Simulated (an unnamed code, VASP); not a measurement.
## Two plane-wave programs on Cu4Mo

```
Cu Mo
1.0
    -4.15929    0.00000    0.00000
     0.00000    0.00000   -4.80931
     0.00000   -7.20411    0.00000
Cu Mo
8 2
Direct
  0.00000 0.24335 0.66667
  0.50000 0.24335 0.16667
  0.00000 0.75665 0.66667
  0.50000 0.75665 0.16667
  0.50000 0.75665 0.83333
  0.00000 0.75665 0.33333
  0.50000 0.24335 0.83333
  0.00000 0.24335 0.33333
  0.50000 0.50000 0.50000
  0.00000 0.50000 0.00000
```

Alike in both runs: task single point; functional PBE; k mesh 6 × 4 × 4; occupations gaussian, width 0.2 eV; no spin polarisation.

|  | VASP | unnamed code |
| --- | --- | --- |
| version | VASP 6.6.1 | unnamed code |
| potentials or method | VASP PAW PBE potentials, release 64 (Cu, Mo_sv) | scalar-relativistic, plane waves, PAW |
| plane-wave cutoff (eV) | 600 | 420 |
| valence electrons in the cell | 116 | 180 |

```tsv
	VASP	unnamed code	unnamed code less VASP
gap on the k mesh at the Fermi level (eV)	none	none	-
pressure (GPa)	0.5	0.0	-0.47
```

A gap of «none» marks a metal or a gap that the smearing closes. The functional is the same, so the differences come from potentials, cutoffs and numerics. VASP's potentials hold 116 valence electrons a cell and the unnamed code's 180, so a difference there can come from the potentials and not from the codes.

Time and hardware:

- unnamed code: 51 s of wall time on 1 thread of an Intel Xeon at 2.5 GHz (Skylake/Cascade Lake), started by `dft run input.yaml --threads 1 --pin off --max-ram 2560MiB --backend cpu --events-out ev --progress --plain --runs-dir out`.

Each run was timed once on a shared host, so it is rough. A run may also have computed things that aren't shown. The unnamed code was a development build.
